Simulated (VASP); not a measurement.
# Sb (P6_3/mmc) in VASP: a series of runs, part 2 of 2

VASP 6.6.1.

### 3 Single point, PBE

This run uses another cell than the first one, of 24.11 Å³/atom.

The input, INCAR:

```
PREC = Accurate
ENCUT = 500
EDIFF = 1E-6
ISMEAR = 0
SIGMA = 0.15
LREAL = False
LASPH = True
NELM = 120
ALGO = Normal
ISIF = 2
LWAVE = False
LCHARG = False
GGA = PE
NBANDS = 12
GGA_COMPAT = False
```

The input, KPOINTS:

```
regular mesh
0
Gamma
  10 10 6
```

The input, POSCAR:

```
Sb
1.0
    3.2849944830      0.0000000000      0.0000000000
   -1.6424972415      2.8448890735      0.0000000000
    0.0000000000      0.0000000000      5.1593156595
Sb
2
Direct
    0.3333333333      0.6666666667      0.2500000000
    0.6666666667      0.3333333333      0.7500000000
```

Potentials or basis: VASP PAW PBE potentials, release 64 (Sb).

Command:

```console
$ cat potpaw_PBE.64/Sb/POTCAR > POTCAR
$ mpirun -np 1 vasp_std > vasp.out
```

OUTCAR:

```text
PREC = Accurate
   ENCUT = 500
   EDIFF = 1E-6
   ISMEAR = 0
   LREAL = False
   LASPH = True
   NELM = 120
   ISIF = 2
   GGA = PE

 ion  position               nearest neighbor table
   1  0.333  0.667  0.250-   2 3.20   2 3.20   2 3.20   2 3.20   2 3.20   2 3.20
   2  0.667  0.333  0.750-   1 3.20   1 3.20   1 3.20   1 3.20   1 3.20   1 3.20

  LATTYP: Found a hexagonal cell.
 ALAT       =     3.2849944830
 C/A-ratio  =     1.5705705706

  Lattice vectors:

 A1 = (   3.2849944830,   0.0000000000,   0.0000000000)
 A2 = (  -1.6424972415,   2.8448890735,   0.0000000000)
 A3 = (   0.0000000000,   0.0000000000,   5.1593156595)

Analysis of symmetry for initial positions (statically):
=====================================================================
 Subroutine PRICEL returns:
 Original cell was already a primitive cell.

 Routine SETGRP: Setting up the symmetry group for a
 hexagonal supercell.

 Subroutine GETGRP returns: Found 24 space group operations
 (whereof 12 operations were pure point group operations)
 out of a pool of 24 trial point group operations.

The static configuration has the point symmetry D_3d.
 The point group associated with its full space group is D_6h.

Analysis of symmetry for dynamics (positions and initial velocities):
=====================================================================
 Subroutine PRICEL returns:
 Original cell was already a primitive cell.

 Routine SETGRP: Setting up the symmetry group for a
 hexagonal supercell.

 Subroutine GETGRP returns: Found 24 space group operations
 (whereof 12 operations were pure point group operations)
 out of a pool of 24 trial point group operations.

The dynamic configuration has the point symmetry D_3d.
 The point group associated with its full space group is D_6h.

 Subroutine INISYM returns: Found 24 space group operations
 (whereof 12 operations are pure point group operations),
 and found     1 'primitive' translations

----------------------------------------------------------------------------------------

                                     Primitive cell

  volume of cell :      48.2161

  direct lattice vectors                    reciprocal lattice vectors
     3.284994483  0.000000000  0.000000000     0.304414514  0.175753777  0.000000000
    -1.642497242  2.844889074  0.000000000     0.000000000  0.351507554  0.000000000
     0.000000000  0.000000000  5.159315659     0.000000000  0.000000000  0.193824155

  length of vectors
     3.284994483  3.284994829  5.159315659     0.351507591  0.351507554  0.193824155

  position of ions in fractional coordinates (direct lattice)
     0.333333333  0.666666667  0.250000000
     0.666666667  0.333333333  0.750000000

  ion indices of the primitive-cell ions
   primitive index   ion index
                 1           1
                 2           2

----------------------------------------------------------------------------------------

 KPOINTS: regular mesh

Automatic generation of k-mesh.
 Grid dimensions read from file:
 generate k-points for:   10   10    6

 Generating k-lattice:

[... 41 lines left out ...]
  0.400000  0.100000  0.166667     24.000000
 [... further k-points ...]
   k-points           NKPTS =     56   k-points in BZ     NKDIM =     56   number of bands    NBANDS=     12
   number of dos      NEDOS =    301   number of ions     NIONS =      2
   total plane-waves  NPLWV =  23040
   dimension x,y,z NGX =    24 NGY =   24 NGZ =   40
   dimension x,y,z NGXF=    48 NGYF=   48 NGZF=   80
   ions per type =               2
   NGX,Y,Z   is equivalent  to a cutoff of  12.15, 12.15, 12.89 a.u.
   NGXF,Y,Z  is equivalent  to a cutoff of  24.29, 24.29, 25.78 a.u.
 SYSTEM =  unknown system
   PREC   = accura    normal or accurate (medium, high low for compatibility)
   ISTART =      0    job   : 0-new  1-cont  2-samecut
   ICHARG =      2    charge: 1-file 2-atom 10-const
   ISPIN  =      1    spin polarized calculation?
   LNONCOLLINEAR =      F non collinear calculations
   LSORBIT =      F    spin-orbit coupling
   LASPH  =      T    aspherical Exc in radial PAW
   ENCUT  =  500.0 eV  36.75 Ry    6.06 a.u.   5.99  5.99  9.41*2*pi/ulx,y,z
   NELM   =    120;   NELMIN=  2; NELMDL= -5     # of ELM steps
   EDIFF  = 0.1E-05   stopping-criterion for ELM
   LREAL  =      F    real-space projection
   EDIFFG = 0.1E-04   stopping-criterion for IOM
   NSW    =      0    number of steps for IOM
   IBRION =     -1    ionic relax: 0-MD 1-quasi-New 2-CG
   NFREE  =      0    steps in history (QN), initial steepest desc. (CG)
   ISIF   =      2    stress and relaxation
   ISYM   =      2    0-nonsym 1-usesym 2-fastsym
   POTIM  = 0.5000    time-step for ionic-motion
   TEBEG  =    0.0;   TEEND  =   0.0 temperature during run
   PSTRESS=    0.0 pullay stress
   NELECT =      10.0000    total number of electrons
   NUPDOWN=      -1.0000    fix difference up-down
   EMIN   =  10.00;   EMAX   =-10.00  energy-range for DOS
   EFERMI =   0.00;   METHOD = LEGACY
   ISMEAR =     0;   SIGMA  =   0.15  broadening in eV -4-tet -1-fermi 0-gaus
   EFERMI_NEDOS =   21; number of points for ismear=-14 and -15
   IALGO  =     38    algorithm
   IMIX   =      4    mixing-type and parameters
     AMIX     =   0.40;   BMIX     =  1.00
     AMIX_MAG =   1.60;   BMIX_MAG =  1.00
  volume/ion in A,a.u.               =      24.11       162.69
  Fermi-wavevector in a.u.,A,eV,Ry     =   0.969045  1.831230 12.776538  0.939049
  Thomas-Fermi vector in A             =   2.099065
   LORBIT       =      0    0 simple, 1 ext, 2 COOP (PROOUT), +10 PAW based schemes
   GGA     = PE    functional components
   LHFCALC =     F    Hartree Fock is set to
   AEXX    =    0.0000 exact exchange contribution
   IVDW    =     0    specifies the selected vdW correction
   LEPSILON=     F    determine dielectric tensor
   LRPA    =     F    only Hartree local field effects (RPA)
 non-spin polarized calculation
 Gauss-broadening in eV      SIGMA  =   0.15
  energy-cutoff  :      500.00
  volume of cell :       48.22
 maximum number of plane-waves:      1243
 NGX is ok and might be reduce to    24

 number of electron      10.0000001 magnetization

 Free energy of the ion-electron system (eV)
  ---------------------------------------------------
  ext. energy  EPLUGINS =         0.00000000
  ---------------------------------------------------
  free energy    TOTEN  =        -7.53679752 eV

  energy without entropy =       -7.52075455  energy(sigma->0) =       -7.52877604

 E-fermi :   9.9770     XC(G=0): -10.7215

 val. band max:        9.9411554881   @ k =   0.3000   0.3000   0.1667
 cond. band min:      10.0065114624   @ k =   0.4000   0.0000   0.3333
 fundamental gap:      0.0653559743
 Fermi energy:         9.9770160523

 k-point     1 :       0.0000    0.0000    0.0000
  band No.  band energies     occupation
      1      -3.8098      2.00000
      2       1.0292      2.00000
      3       3.5694      2.00000
      4      13.6647      0.00000
      5      13.6647      0.00000
      6      15.6747      0.00000
      7      15.6747      0.00000
      8      16.9916      0.00000
      9      17.7406      0.00000
     10      18.9046      0.00000
     11      20.3108      0.00000
     12      20.3108      0.00000
[... 331 lines left out ...]
 k-point    24 :       0.4000    0.1000    0.1667
  band No.  band energies     occupation
      1       0.0537      2.00000
      2       2.0340      2.00000
      3       4.7548      2.00000
      4       6.7220      2.00000
      5       8.2826      2.00000
      6       9.4072      2.00000
      7      11.1387      0.00000
      8      12.5776      0.00000
      9      15.8795      0.00000
     10      16.8402      0.00000
     11      19.6911      0.00000
     12      20.7277      0.00000

 [... further k-points ...]

------------------------ aborting loop because EDIFF is reached ----------------------------------------

  FORCE on cell =-STRESS in cart. coord.  units (eV):
  Direction    XX          YY          ZZ          XY          YZ          ZX
  --------------------------------------------------------------------------------------
  -------------------------------------------------------------------------------------
  Total        2.9343458      2.9343466      3.4458942      0.0000000      0.0000000      0.0000000
  in kB       97.5056531     97.5056806    114.5039423      0.0000000      0.0000000      0.0000000
  external PRESSURE =     103.1717587 kB  Pullay stress =       0.0000000 kB

 VOLUME and BASIS-vectors are now :
 -----------------------------------------------------------------------------
  energy-cutoff  :      500.00
  volume of cell :       48.22
      direct lattice vectors                 reciprocal lattice vectors
     3.284994483  0.000000000  0.000000000     0.304414514  0.175753777  0.000000000
    -1.642497242  2.844889074  0.000000000     0.000000000  0.351507554  0.000000000
     0.000000000  0.000000000  5.159315659     0.000000000  0.000000000  0.193824155

 POSITION                                       TOTAL-FORCE (eV/Angst)
 -----------------------------------------------------------------------------------
     -0.00000      1.89659      1.28983         0.000000     -0.000000      0.000000
      1.64250      0.94830      3.86949        -0.000000      0.000000      0.000000
 -----------------------------------------------------------------------------------
    total drift:                               -0.000000      0.000000      0.000000

  FREE ENERGIE OF THE ION-ELECTRON SYSTEM (eV)
  ---------------------------------------------------
  free  energy   TOTEN  =        -7.5367975224 eV

  energy  without entropy=       -7.5207545544  energy(sigma->0) =       -7.52877604
```

OSZICAR:

```text
N       E                     dE             d eps       ncg     rms          rms(c)
DAV:   1     0.348252644983E+02    0.34825E+02   -0.35467E+03  1344   0.649E+02
DAV:   2    -0.591809766176E+01   -0.40743E+02   -0.39658E+02  1780   0.110E+02
DAV:   3    -0.753464467837E+01   -0.16165E+01   -0.15970E+01  1768   0.243E+01
DAV:   4    -0.754572954818E+01   -0.11085E-01   -0.11083E-01  1512   0.249E+00
DAV:   5    -0.754584700081E+01   -0.11745E-03   -0.11745E-03  1628   0.276E-01    0.298E+00
DAV:   6    -0.754010253788E+01    0.57445E-02   -0.18703E-03  1524   0.239E-01    0.173E+00
DAV:   7    -0.753678376164E+01    0.33188E-02   -0.40792E-03  1496   0.350E-01    0.381E-02
DAV:   8    -0.753679632172E+01   -0.12560E-04   -0.77901E-05  1604   0.622E-02    0.153E-02
DAV:   9    -0.753679748967E+01   -0.11680E-05   -0.29139E-06  1560   0.121E-02    0.374E-03
DAV:  10    -0.753679752238E+01   -0.32708E-07   -0.72050E-08   848   0.191E-03
   1 F= -.75367975E+01 E0= -.75287760E+01  d E =-.160430E-01
```

Run time: 16 s. Hardware: 1 thread of AMD EPYC 7R13 (Zen 3), shared host; peak memory 0.14 GiB.

What came out:

```yaml
Free_energy: -7.5368 eV
Pressure: 10.3 GPa
Band_gap_on_the_k_mesh: zero (bands 5 and 6 overlap by 7.96 eV)
```

Levels at points of the mesh, in eV from the Fermi level:
```csv
k point,band 3,band 4,band 5,band 6,band 7,band 8
"(0.00, 0.00, 0.00)",-6.41,3.69,3.69,5.70,5.70,7.01
"(0.50, 0.00, 0.00)",-4.21,-2.96,-2.58,-0.25,0.12,4.23
"(0.00, 0.00, 0.50)",-0.18,-0.18,4.71,4.71,4.71,4.71
"(0.50, 0.00, 0.50)",-5.93,-5.93,1.64,1.64,2.44,2.44
```

Caveat: the cell stands under pressure; spin-orbit coupling is left out, which moves the levels of the heavy elements.

### 4 Single point, PBE

This run uses another cell than the first one, of 24.61 Å³/atom.

The input, INCAR:

```
PREC = Accurate ; ENCUT = 500
EDIFF = 1E-6 ; ISMEAR = 0
SIGMA = 0.15 ; LREAL = F
LASPH = T ; NELM = 120
ALGO = Normal ; ISIF = 2
LWAVE = F ; LCHARG = F
GGA = PE ; NBANDS = 12
GGA_COMPAT = F
```

The input, KPOINTS:

```
Automatic mesh
0
Gamma
  10 10 6
```

The input, POSCAR:

```
Sb
1.0
    3.3076503333      0.0000000000      0.0000000000
   -1.6538251667      2.8645096182      0.0000000000
    0.0000000000      0.0000000000      5.1948982712
Sb
2
Direct
    0.3333333333      0.6666666667      0.2500000000
    0.6666666667      0.3333333333      0.7500000000
```

Potentials or basis: VASP PAW PBE potentials, release 64 (Sb).

Command:

```console
$ cat potpaw_PBE.64/Sb/POTCAR > POTCAR
$ mpirun -np 1 vasp_std > vasp.out
```

OUTCAR:

```text
PREC = Accurate
   ENCUT = 500
   EDIFF = 1E-6
   ISMEAR = 0
   LREAL = F
   LASPH = T
   NELM = 120
   ISIF = 2
   GGA = PE

 ion  position               nearest neighbor table
   1  0.333  0.667  0.250-   2 3.22   2 3.22   2 3.22   2 3.22   2 3.22   2 3.22
   2  0.667  0.333  0.750-   1 3.22   1 3.22   1 3.22   1 3.22   1 3.22   1 3.22

  LATTYP: Found a hexagonal cell.
 ALAT       =     3.3076503333
 C/A-ratio  =     1.5705705706

  Lattice vectors:

[... 546 lines left out ...]

 [... further k-points ...]

------------------------ aborting loop because EDIFF is reached ----------------------------------------

  FORCE on cell =-STRESS in cart. coord.  units (eV):
  Direction    XX          YY          ZZ          XY          YZ          ZX
  --------------------------------------------------------------------------------------
  -------------------------------------------------------------------------------------
  Total        2.3454207      2.3454213      2.9471253     -0.0000000      0.0000000     -0.0000000
  in kB       76.3456689     76.3456903     95.9317259     -0.0000000      0.0000000     -0.0000000
  external PRESSURE =      82.8743617 kB  Pullay stress =       0.0000000 kB

 VOLUME and BASIS-vectors are now :
 -----------------------------------------------------------------------------
  energy-cutoff  :      500.00
  volume of cell :       49.22
      direct lattice vectors                 reciprocal lattice vectors
     3.307650333  0.000000000  0.000000000     0.302329418  0.174549946  0.000000000
    -1.653825167  2.864509618  0.000000000     0.000000000  0.349099893  0.000000000
     0.000000000  0.000000000  5.194898271     0.000000000  0.000000000  0.192496551

 POSITION                                       TOTAL-FORCE (eV/Angst)
 -----------------------------------------------------------------------------------
     -0.00000      1.90967      1.29872         0.000000      0.000000      0.000000
      1.65383      0.95484      3.89617        -0.000000     -0.000000      0.000000
 -----------------------------------------------------------------------------------
    total drift:                                0.000000     -0.000000      0.000000

  FREE ENERGIE OF THE ION-ELECTRON SYSTEM (eV)
  ---------------------------------------------------
  free  energy   TOTEN  =        -7.5949994767 eV

  energy  without entropy=       -7.5793667794  energy(sigma->0) =       -7.58718313
```

stdout:

```text
POSCAR found type information on POSCAR Sb
 POSCAR found :  1 types and       2 ions
 scaLAPACK will be used
 LDA part: xc-table for (Slater+PW92), standard interpolation
 POSCAR, INCAR and KPOINTS ok, starting setup
 FFT: planning ... GRIDC
 FFT: planning ... GRID_SOFT
 FFT: planning ... GRID
 WAVECAR not read
 entering main loop
```

Run time: 16 s. Hardware: 1 thread of AMD EPYC 7R13 (Zen 3), shared host; peak memory 0.14 GiB.

Results:

* Free energy: -7.5950 eV
* Pressure: 8.3 GPa
* Band gap on the k mesh: zero (bands 5 and 6 overlap by 7.76 eV)

Stress tensor (GPa, compression positive):
```
7.63 0.00 0.00
0.00 7.63 0.00
0.00 0.00 9.59
```

Caveat: the cell stands under pressure; spin-orbit coupling is left out, which moves the levels of the heavy elements.

### 5 Single point, PBE

This run uses another cell than the first one, of 25.11 Å³/atom.

The input, INCAR:

```
SYSTEM = Sb
ALGO     = Normal         ! electronic algorithm
EDIFF    = 1E-6           ! SCF threshold, eV
ENCUT    = 500            ! plane-wave cutoff, eV
GGA      = PE             ! functional
GGA_COMPAT= .FALSE.      
ISIF     = 2              ! what is computed and relaxed
ISMEAR   = 0              ! smearing method
LASPH    = .TRUE.         ! aspherical terms in the spheres
LCHARG   = .FALSE.        ! write CHGCAR
LREAL    = .FALSE.        ! projectors in reciprocal space
LWAVE    = .FALSE.        ! write WAVECAR
NBANDS   = 12             ! bands
NELM     = 120            ! most SCF steps
PREC     = Accurate       ! precision mode
SIGMA    = 0.15           ! smearing width, eV
```

The input, KPOINTS:

```
k-points
0
G
  10 10 6
  0 0 0
```

The input, POSCAR:

```
Sb
1.0
    3.3300000000      0.0000000000      0.0000000000
   -1.6650000000      2.8838650000      0.0000000000
    0.0000000000      0.0000000000      5.2300000000
Sb
2
Direct
    0.3333333333      0.6666666667      0.2500000000
    0.6666666667      0.3333333333      0.7500000000
```

Command:

```console
$ cat potpaw_PBE.64/Sb/POTCAR > POTCAR
$ mpirun -np 1 vasp_std > vasp.out
```

Run time: 15 s. Hardware: 1 thread of AMD EPYC 7R13 (Zen 3), shared host; peak memory 0.14 GiB.

It converged, with:

| Property | Result |
| --- | --- |
| Free energy | -7.6411 eV |
| Pressure | 6.5 GPa |
| Band gap on the k mesh | zero (bands 5 and 6 overlap by 7.56 eV) |

Stress tensor (GPa, compression positive):
```
5.75 0.00 0.00
0.00 5.75 0.00
0.00 0.00 7.87
```

Levels at points of the mesh, in eV from the Fermi level:
```csv
k point,band 2,band 3,band 4,band 5,band 6,band 7,band 8,band 9
"(0.00, 0.00, 0.00)",-8.85,-6.12,3.52,3.52,5.44,5.44,6.64,7.59
"(0.50, 0.00, 0.00)",-8.24,-4.16,-2.85,-2.44,-0.17,0.14,4.10,4.25
"(0.00, 0.00, 0.50)",-12.02,-0.21,-0.21,4.49,4.49,4.49,4.49,8.59
"(0.50, 0.00, 0.50)",-8.60,-5.66,-5.66,1.59,1.59,2.31,2.31,5.88
```

Caveat: the cell stands under pressure; spin-orbit coupling is left out, which moves the levels of the heavy elements.

### 6 The runs side by side

| cell | gap on the mesh (eV) | pressure (GPa) |
| --- | --- | --- |
| a = 3.262, b = 3.262, c = 5.123 Å, angles 90.0, 90.0, 120.0°, 2 atoms | none | 12.6 |
| a = 3.285, b = 3.285, c = 5.159 Å, angles 90.0, 90.0, 120.0°, 2 atoms | none | 10.3 |
| a = 3.308, b = 3.308, c = 5.195 Å, angles 90.0, 90.0, 120.0°, 2 atoms | none | 8.3 |
| a = 3.330, b = 3.330, c = 5.230 Å, angles 90.0, 90.0, 120.0°, 2 atoms | none | 6.5 |

Alike in all rows: task single point; level PBE; potentials or basis VASP PAW PBE potentials, release 64 (Sb); no spin polarisation; k mesh 10 × 10 × 6; cutoff (eV) 500; smearing gaussian 0.15 eV.

Caveats: the cell stands under pressure; spin-orbit coupling is left out, which moves the levels of the heavy elements.

Absolute energies hang on the potentials; compare differences alone.

The gap in the log of VASP goes by the Fermi energy; the results here count the filled bands.